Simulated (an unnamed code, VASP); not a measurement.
## One calculation of Ta, two programs

INCAR

```
PREC = Accurate ; ENCUT = 500
EDIFF = 1E-7 ; ISMEAR = 0
SIGMA = 0.1 ; LREAL = False
LASPH = True ; NELM = 120
ALGO = Normal ; ISIF = 3
LWAVE = False ; LCHARG = False
IBRION = 2 ; NSW = 100
EDIFFG = -0.05 ; GGA_COMPAT = False
NELMIN = 4
```

Contents of KPOINTS:

```
Automatic mesh
0
Gamma
  8 8 8
```

Contents of POSCAR:

```
Ta
1.0
   -1.6549278100      1.6549278100      1.6549278100
    1.6549278100     -1.6549278100      1.6549278100
    1.6549278100      1.6549278100     -1.6549278100
Ta
1
Direct
    0.0000000000      0.0000000000      0.0000000000
```

Input for the unnamed code:

```yaml
crystal:
  lattice:
    - [-1.65492781, 1.65492781, 1.65492781]
    - [1.65492781, -1.65492781, 1.65492781]
    - [1.65492781, 1.65492781, -1.65492781]
  atoms:
    - { symbol: Ta, position: [0.0, 0.0, 0.0] }
basis:
  ecutwfc: 420
kpoints:
  mp_grid: { grid: [8, 8, 8] }
hamiltonian:
  xc: lda
  pseudopotentials: { kind: paw, paw: { folder: soft_1 } }
scf:
  occupations: { method: gaussian, width: 0.1 }
output:
  forces: true
  stress: true
  eigenvalues: true
relax:
  adjacent_minimum: "off"
  f_tol: 0.05
  max_steps: 80
  cell: { stress_tol: 0.5 }
```

Alike in both runs: task relaxation of cell and atoms; functional LDA; k mesh 8 × 8 × 8; occupations gaussian, width 0.1 eV; no spin polarisation.

|  | VASP | unnamed code |
| --- | --- | --- |
| version | VASP 6.6.1 | unnamed code |
| potentials or method | VASP PAW LDA potentials, release 64 (Ta_sv_GW), cutoff 500 eV | scalar-relativistic, plane waves, PAW |
| valence electrons in the cell | 13 | 13 |

The unnamed code gave:

* gap on the k mesh at the Fermi level, each at its own relaxed structure (eV): none
* relaxed volume (Å³/atom): 17.12
* relaxed cell length with the largest relative difference (Å): 2.812

**Question.** Which values does VASP return?

**Answer.** gap on the k mesh at the Fermi level, each at its own relaxed structure (eV): none; relaxed volume (Å³/atom): 17.11; relaxed cell length with the largest relative difference (Å): 2.812.

LDA's correlation is that of Perdew and Zunger in VASP and of Perdew and Wang (1992) in the unnamed code. A gap of «none» marks a metal or a gap that the smearing closes.

Neither program's run includes spin-orbit coupling.

Time and hardware:

|  | unnamed code | VASP |
| --- | --- | --- |
| wall time | 1.1 s | not given |
| run on | 3 threads | 1 core |
| processor | Intel Xeon at 2.3 GHz | AMD EPYC 9R45 (Zen 5) |
| launch command | `dft run input.yaml --threads 3 --pin off --max-ram 6144MiB --backend cpu --events-out ev --progress --plain --runs-dir out` | `mpirun -np 1 vasp_std > vasp.out` |

Each time is that of a single run on a host shared with other jobs, which can slow it. The unnamed code's time covers its whole relaxation, of 5 steps. The unnamed code was a development build.
